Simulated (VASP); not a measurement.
The system is PtS2, a slab with vacuum.

```
CELL_PARAMETERS angstrom
3.53800 0.00000 0.00000
-1.76900 3.06400 0.00000
0.00000 0.00000 29.68496
ATOMIC_POSITIONS crystal
Pt 0.00000 0.00000 0.30318
S 0.33333 0.66667 0.34494
S 0.66667 0.33333 0.26142
```

Base run:

* Program: VASP 6.6.1
* Functional: PBE
* Potentials or basis: VASP PAW PBE potentials, release 64 (Pt, S)
* Cutoff: 400 eV
* k mesh: 6 × 6 × 1
* Occupations: gaussian, width 0.01 eV
* Spin: no spin polarisation

Its results: band gap on the k mesh 2.09 eV, indirect (least direct gap 2.10 eV); largest force 0.077 eV/Å.

Task: The run is repeated on the same cell with these changes: functional from PBE to r2SCAN; cutoff from 400 eV to 440 eV; further incar settings from ALGO = Normal; EDIFF = 1e-06; NBANDS = 18; NELMDL = -8 to ALGO = Normal; EDIFF = 1e-06; NBANDS = 18. What comes out?

Result: Band gap on the k mesh 2.32 eV, indirect (least direct gap 2.33 eV); largest force 0.013 eV/Å.

Caveats: spin-orbit coupling is left out, which moves the levels of the heavy elements; the PAW data sets were made with another functional, which shifts forces and pressure a little (some runs).

A k mesh can miss the band edges.

Wall times with 3 atoms in the input: PBE single point, 76 s; r2SCAN single point, 5.9 min. They ran on one MPI rank of AMD EPYC 7R43 (Zen 3). Launch command: `mpirun -np 1 vasp_std > vasp.out`. This isn't a like-for-like benchmark. The hosts were shared with other jobs.
